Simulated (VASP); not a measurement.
Here is a VASP 6.6.1 calculation.

Contents of INCAR:

```
  ALGO = All
  EDIFF = 1E-6
  ENCUT = 690
  GGA = CA
  GGA_COMPAT = False
  ISEARCH = 1
  ISIF = 2
  ISMEAR = -1
  KPAR = 4
  LASPH = True
  LCHARG = False
  LMAXMIX = 6
  LREAL = False
  LWAVE = False
  NBANDS = 24
  NELM = 300
  PREC = Accurate
  SIGMA = 0.08
```

File KPOINTS:

```
k-points
0
Gamma
  10 10 5
```

The input POSCAR:

```
Eu
1.0
    1.9423245728     -3.3843264615      0.0000000000
    1.9423245728      3.3843264615      0.0000000000
    0.0000000000      0.0000000000      6.1669183338
Eu
2
Direct
    0.8368671400      0.1631328600      0.7500000000
    0.1631328600      0.8368671400      0.2500000000
```

Potentials or basis: VASP PAW PBE potentials, release 64 (Eu).

Run with:

```bash
$ cat potpaw_PBE.64/Eu/POTCAR > POTCAR
$ mpirun -np 4 vasp_std > vasp.out
```

Task: What does it give for the pressure?

Result: -6.8 GPa.

Task: Estimate the largest force.

Result: 0.014 eV/Å.

Task: Estimate the band gap on the k mesh.

Result: Zero (bands 17 and 18 overlap by 0.04 eV).

Forces on the atoms (eV/Å):
```
Eu   0.000  0.014  0.000
Eu   0.000 -0.014  0.000
```

Caveat: the cell stands under tension; the PAW data sets were made with another functional, which shifts forces and pressure a little; spin-orbit coupling is left out, which moves the levels of the heavy elements; semilocal functionals describe open f shells poorly, which spoils levels, moments and volumes. Spin polarisation is off, so any magnetic state and its effect on volume and gap are missing.

Cost: the LDA single point behind this (2 atoms in its input) needed 10 min of wall time on 4 MPI ranks of Intel Xeon Platinum 8259CL (Skylake/Cascade Lake). The host was shared with other jobs, which can slow a run.
